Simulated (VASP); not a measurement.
# Ge3I (Im-3m) in VASP: single point with PBE

Aim: the single point of Ge3I with PBE.

All numbers are computed with VASP 6.6.1; they aren't measurements. Logs are shortened: lines on timing, memory, paths and dates and some standing lists are left out, and cuts for length are marked.

**1. The cell of the first run**

The structure is cubic, space group Im-3m (No. 229). The conventional cell has a = 5.840 Å, b = 5.840 Å, c = 5.840 Å, α = 90.00°, β = 90.00°, γ = 90.00°. Within 3.8 Å of Ge (site symmetry 4/mmm) lie 4 Ge at 2.92 Å and 2 I at 2.92 Å. Within 3.8 Å of I (site symmetry m-3m) lie 6 Ge at 2.92 Å.

The cell was generated, and may not be a known phase.

**2. Single point, PBE**

Input file INCAR:

```
SYSTEM = Ge3I
PREC = Accurate ; ENCUT = 500
EDIFF = 1E-6 ; ISMEAR = 0
SIGMA = 0.2 ; LREAL = .False.
LASPH = .True. ; NELM = 120
ALGO = Normal ; ISIF = 2
LWAVE = .False. ; LCHARG = .False.
GGA = PE ; NBANDS = 32
GGA_COMPAT = .False.
```

Input file KPOINTS:

```
Automatic mesh
0
Gamma
  5 5 5
  0 0 0
```

Input file POSCAR:

```
Ge3I
1.0
   -2.9200909367      2.9200909367      2.9200909367
    2.9200909367     -2.9200909367      2.9200909367
    2.9200909367      2.9200909367     -2.9200909367
Ge I
3 1
Direct
    0.0000000000      0.5000000000      0.5000000000
    0.5000000000      0.0000000000      0.5000000000
    0.5000000000      0.5000000000      0.0000000000
    0.0000000000      0.0000000000      0.0000000000
```

Potentials or basis: VASP PAW PBE potentials, release 64 (Ge_d, I).

Run with:

```bash
$ cat potpaw_PBE.64/Ge_d/POTCAR potpaw_PBE.64/I/POTCAR > POTCAR
$ mpirun -np 1 vasp_std > vasp.out
```

OUTCAR:

```text
SYSTEM = Ge3I
   PREC = Accurate
   ENCUT = 500
   EDIFF = 1E-6
   ISMEAR = 0
   LREAL = .False.
   LASPH = .True.
   NELM = 120
   ISIF = 2
   GGA = PE

 ion  position               nearest neighbor table
   1  0.000  0.500  0.500-   2 2.92   3 2.92   4 2.92   4 2.92   3 2.92   2 2.92
   2  0.500  0.000  0.500-   1 2.92   3 2.92   4 2.92   3 2.92   4 2.92   1 2.92
   3  0.500  0.500  0.000-   1 2.92   2 2.92   4 2.92   2 2.92   1 2.92   4 2.92
   4  0.000  0.000  0.000-   1 2.92   2 2.92   3 2.92   1 2.92   2 2.92   3 2.92

  LATTYP: Found a body centered cubic cell.
 ALAT       =     5.8401818734

  Lattice vectors:

 A1 = (  -2.9200909367,   2.9200909367,   2.9200909367)
 A2 = (   2.9200909367,  -2.9200909367,   2.9200909367)
 A3 = (   2.9200909367,   2.9200909367,  -2.9200909367)

Analysis of symmetry for initial positions (statically):
=====================================================================
 Subroutine PRICEL returns:
 Original cell was already a primitive cell.

 Routine SETGRP: Setting up the symmetry group for a
 body centered cubic supercell.

 Subroutine GETGRP returns: Found 48 space group operations
 (whereof 48 operations were pure point group operations)
 out of a pool of 48 trial point group operations.

The static configuration has the point symmetry O_h .

Analysis of symmetry for dynamics (positions and initial velocities):
=====================================================================
 Subroutine PRICEL returns:
 Original cell was already a primitive cell.

 Routine SETGRP: Setting up the symmetry group for a
 body centered cubic supercell.

 Subroutine GETGRP returns: Found 48 space group operations
 (whereof 48 operations were pure point group operations)
 out of a pool of 48 trial point group operations.

The dynamic configuration has the point symmetry O_h .

 Subroutine INISYM returns: Found 48 space group operations
 (whereof 48 operations are pure point group operations),
 and found     1 'primitive' translations

----------------------------------------------------------------------------------------

                                     Primitive cell

  volume of cell :      99.5977

  direct lattice vectors                    reciprocal lattice vectors
    -2.920090937  2.920090937  2.920090937     0.000000000  0.171227544  0.171227544
     2.920090937 -2.920090937  2.920090937     0.171227544  0.000000000  0.171227544
     2.920090937  2.920090937 -2.920090937     0.171227544  0.171227544  0.000000000

  length of vectors
     5.057745865  5.057745865  5.057745865     0.242152315  0.242152315  0.242152315

  position of ions in fractional coordinates (direct lattice)
     0.000000000  0.500000000  0.500000000
     0.500000000  0.000000000  0.500000000
     0.500000000  0.500000000  0.000000000
     0.000000000  0.000000000  0.000000000

  ion indices of the primitive-cell ions
   primitive index   ion index
                 1           1
                 2           2
                 3           3
                 4           4

----------------------------------------------------------------------------------------

 KPOINTS: Automatic mesh

Automatic generation of k-mesh.
 Grid dimensions read from file:
 generate k-points for:    5    5    5

 Generating k-lattice:

  Cartesian coordinates                     Fractional coordinates (reciprocal lattice)
     0.000000000  0.034245509  0.034245509     0.200000000  0.000000000  0.000000000
     0.034245509  0.000000000  0.034245509     0.000000000  0.200000000  0.000000000
     0.034245509  0.034245509  0.000000000     0.000000000  0.000000000  0.200000000

  Length of vectors
     0.048430463  0.048430463  0.048430463

  Shift w.r.t. Gamma in fractional coordinates (k-lattice)
     0.000000000  0.000000000  0.000000000

 Subroutine IBZKPT returns following result:
 ===========================================

 Found     10 irreducible k-points:

 Following reciprocal coordinates:
            Coordinates               Weight
  0.000000  0.000000  0.000000      1.000000
  0.200000  0.000000  0.000000     12.000000
  0.400000  0.000000  0.000000     12.000000
  0.200000  0.200000  0.000000     24.000000
  0.400000  0.200000  0.000000     24.000000
  0.200000  0.200000  0.200000      8.000000
 -0.200000  0.200000  0.200000      6.000000
 -0.400000  0.400000  0.200000     24.000000
 -0.400000 -0.400000  0.200000      8.000000
 -0.400000  0.400000  0.400000      6.000000
   k-points           NKPTS =     10   k-points in BZ     NKDIM =     10   number of bands    NBANDS=     32
   number of dos      NEDOS =    301   number of ions     NIONS =      4
   total plane-waves  NPLWV =  64000
   dimension x,y,z NGX =    40 NGY =   40 NGZ =   40
   dimension x,y,z NGXF=    80 NGYF=   80 NGZF=   80
   ions per type =               3   1
   NGX,Y,Z   is equivalent  to a cutoff of  13.15, 13.15, 13.15 a.u.
   NGXF,Y,Z  is equivalent  to a cutoff of  26.30, 26.30, 26.30 a.u.
 SYSTEM =  Ge3I
   PREC   = accura    normal or accurate (medium, high low for compatibility)
   ISTART =      0    job   : 0-new  1-cont  2-samecut
   ICHARG =      2    charge: 1-file 2-atom 10-const
   ISPIN  =      1    spin polarized calculation?
   LNONCOLLINEAR =      F non collinear calculations
   LSORBIT =      F    spin-orbit coupling
   LASPH  =      T    aspherical Exc in radial PAW
   ENCUT  =  500.0 eV  36.75 Ry    6.06 a.u.   9.22  9.22  9.22*2*pi/ulx,y,z
   NELM   =    120;   NELMIN=  2; NELMDL= -5     # of ELM steps
   EDIFF  = 0.1E-05   stopping-criterion for ELM
   LREAL  =      F    real-space projection
   EDIFFG = 0.1E-04   stopping-criterion for IOM
   NSW    =      0    number of steps for IOM
   IBRION =     -1    ionic relax: 0-MD 1-quasi-New 2-CG
   NFREE  =      0    steps in history (QN), initial steepest desc. (CG)
   ISIF   =      2    stress and relaxation
   ISYM   =      2    0-nonsym 1-usesym 2-fastsym
   POTIM  = 0.5000    time-step for ionic-motion
   TEBEG  =    0.0;   TEEND  =   0.0 temperature during run
   PSTRESS=    0.0 pullay stress
   NELECT =      49.0000    total number of electrons
   NUPDOWN=      -1.0000    fix difference up-down
   EMIN   =  10.00;   EMAX   =-10.00  energy-range for DOS
   EFERMI =   0.00;   METHOD = LEGACY
   ISMEAR =     0;   SIGMA  =   0.20  broadening in eV -4-tet -1-fermi 0-gaus
   EFERMI_NEDOS =   21; number of points for ismear=-14 and -15
   IALGO  =     38    algorithm
   IMIX   =      4    mixing-type and parameters
     AMIX     =   0.40;   BMIX     =  1.00
     AMIX_MAG =   1.60;   BMIX_MAG =  1.00
  volume/ion in A,a.u.               =      24.90       168.03
  Fermi-wavevector in a.u.,A,eV,Ry     =   1.292381  2.442246 22.725104  1.670248
  Thomas-Fermi vector in A             =   2.424092
   LORBIT       =      0    0 simple, 1 ext, 2 COOP (PROOUT), +10 PAW based schemes
   GGA     = PE    functional components
   LHFCALC =     F    Hartree Fock is set to
   AEXX    =    0.0000 exact exchange contribution
   IVDW    =     0    specifies the selected vdW correction
   LEPSILON=     F    determine dielectric tensor
   LRPA    =     F    only Hartree local field effects (RPA)
 non-spin polarized calculation
 Gauss-broadening in eV      SIGMA  =   0.20
  energy-cutoff  :      500.00
  volume of cell :       99.60
 maximum number of plane-waves:      2552
 NGX is ok and might be reduce to    40

 number of electron      49.0000053 magnetization

 Free energy of the ion-electron system (eV)
  ---------------------------------------------------
  ext. energy  EPLUGINS =         0.00000000
  ---------------------------------------------------
  free energy    TOTEN  =       -13.41104756 eV

  energy without entropy =      -13.34918028  energy(sigma->0) =      -13.38011392

 E-fermi :   5.8217     XC(G=0): -10.0177

 val. band max:        5.7879410304   @ k =   0.2000   0.2000   0.0000
 cond. band min:       6.0069573369   @ k =   0.2000   0.2000   0.0000
 fundamental gap:      0.2190163065
 Fermi energy:         5.8216802279

 k-point     1 :       0.0000    0.0000    0.0000
  band No.  band energies     occupation
      1     -19.0396      2.00000
      2     -19.0139      2.00000
      3     -19.0139      2.00000
      4     -18.9792      2.00000
      5     -18.9792      2.00000
      6     -18.9792      2.00000
[... 24 lines left out ...]
     31       9.5078      0.00000
     32      13.5178      0.00000

 k-point     2 :       0.2000    0.0000    0.0000
  band No.  band energies     occupation
      1     -19.0354      2.00000
      2     -19.0130      2.00000
      3     -19.0100      2.00000
      4     -18.9773      2.00000
      5     -18.9770      2.00000
      6     -18.9760      2.00000
[... 24 lines left out ...]
     31       9.8399      0.00000
     32      12.1580      0.00000

 k-point     3 :       0.4000    0.0000    0.0000
  band No.  band energies     occupation
      1     -19.0282      2.00000
      2     -19.0113      2.00000
      3     -19.0037      2.00000
      4     -18.9730      2.00000
      5     -18.9721      2.00000
      6     -18.9706      2.00000
[... 24 lines left out ...]
     31      11.3326      0.00000
     32      11.3500      0.00000

 k-point     4 :       0.2000    0.2000    0.0000
  band No.  band energies     occupation
      1     -19.0289      2.00000
      2     -19.0127      2.00000
      3     -19.0047      2.00000
      4     -18.9746      2.00000
      5     -18.9724      2.00000
      6     -18.9723      2.00000
[... 24 lines left out ...]
     31      11.2355      0.00000
     32      11.3845      0.00000

 k-point     5 :       0.4000    0.2000    0.0000
  band No.  band energies     occupation
      1     -19.0230      2.00000
      2     -19.0140      2.00000
      3     -19.0017      2.00000
      4     -18.9708      2.00000
      5     -18.9698      2.00000
      6     -18.9690      2.00000
[... 24 lines left out ...]
     31      10.7045      0.00000
     32      12.3333      0.00000

 k-point     6 :       0.2000    0.2000    0.2000
  band No.  band energies     occupation
      1     -19.0181      2.00000
      2     -19.0081      2.00000
      3     -19.0081      2.00000
      4     -18.9697      2.00000
      5     -18.9691      2.00000
      6     -18.9691      2.00000
[... 24 lines left out ...]
     31       8.4042      0.00000
     32      13.4388      0.00000

 k-point     7 :      -0.2000    0.2000    0.2000
  band No.  band energies     occupation
      1     -19.0338      2.00000
      2     -19.0159      2.00000
      3     -19.0042      2.00000
      4     -18.9776      2.00000
      5     -18.9738      2.00000
      6     -18.9738      2.00000
[... 24 lines left out ...]
     31      10.8023      0.00000
     32      10.8023      0.00000

 k-point     8 :      -0.4000    0.4000    0.2000
  band No.  band energies     occupation
      1     -19.0287      2.00000
      2     -19.0182      2.00000
      3     -18.9991      2.00000
      4     -18.9747      2.00000
      5     -18.9710      2.00000
      6     -18.9700      2.00000
[... 24 lines left out ...]
     31      11.2537      0.00000
     32      12.4776      0.00000

 k-point     9 :      -0.4000   -0.4000    0.2000
  band No.  band energies     occupation
      1     -19.0243      2.00000
      2     -19.0243      2.00000
      3     -18.9974      2.00000
      4     -18.9723      2.00000
      5     -18.9719      2.00000
      6     -18.9719      2.00000
[... 24 lines left out ...]
     31      11.0830      0.00000
     32      11.5235      0.00000

 k-point    10 :      -0.4000    0.4000    0.4000
  band No.  band energies     occupation
      1     -19.0289      2.00000
      2     -19.0253      2.00000
      3     -18.9964      2.00000
      4     -18.9750      2.00000
      5     -18.9731      2.00000
      6     -18.9731      2.00000
[... 24 lines left out ...]
     31      11.8445      0.00000
     32      11.8445      0.00000

------------------------ aborting loop because EDIFF is reached ----------------------------------------

  FORCE on cell =-STRESS in cart. coord.  units (eV):
  Direction    XX          YY          ZZ          XY          YZ          ZX
  --------------------------------------------------------------------------------------
  -------------------------------------------------------------------------------------
  Total        0.0200818      0.0200818      0.0200818      0.0000000      0.0000000      0.0000000
  in kB        0.3230452      0.3230452      0.3230452      0.0000000      0.0000000      0.0000000
  external PRESSURE =       0.3230452 kB  Pullay stress =       0.0000000 kB

 VOLUME and BASIS-vectors are now :
 -----------------------------------------------------------------------------
  energy-cutoff  :      500.00
  volume of cell :       99.60
      direct lattice vectors                 reciprocal lattice vectors
    -2.920090937  2.920090937  2.920090937     0.000000000  0.171227544  0.171227544
     2.920090937 -2.920090937  2.920090937     0.171227544  0.000000000  0.171227544
     2.920090937  2.920090937 -2.920090937     0.171227544  0.171227544  0.000000000

 POSITION                                       TOTAL-FORCE (eV/Angst)
 -----------------------------------------------------------------------------------
      2.92009      0.00000      0.00000         0.000000     -0.000000     -0.000000
      0.00000      2.92009      0.00000        -0.000000     -0.000000      0.000000
      0.00000      0.00000      2.92009         0.000000     -0.000000     -0.000000
      0.00000      0.00000      0.00000        -0.000000      0.000000      0.000000
 -----------------------------------------------------------------------------------
    total drift:                               -0.000000     -0.000000      0.000000

  FREE ENERGIE OF THE ION-ELECTRON SYSTEM (eV)
  ---------------------------------------------------
  free  energy   TOTEN  =       -13.4110475578 eV

  energy  without entropy=      -13.3491802767  energy(sigma->0) =      -13.38011392
```

Wall time 40 s (1 thread of Intel Xeon 8481C, shared host); peak memory 0.25 GiB.

Results:

```yaml
Free_energy: -13.4110 eV
Pressure: 0.0 GPa
Band_gap_on_the_k_mesh: zero (an odd number of electrons rules out a gap without spin polarisation)
```

Caveat: spin-orbit coupling is left out, which moves the levels of the heavy elements; an odd number of electrons without spin polarisation forces a metal; a magnetic or distorted state may lie lower.

The gap in the log of VASP goes by the Fermi energy; the results here count the filled bands.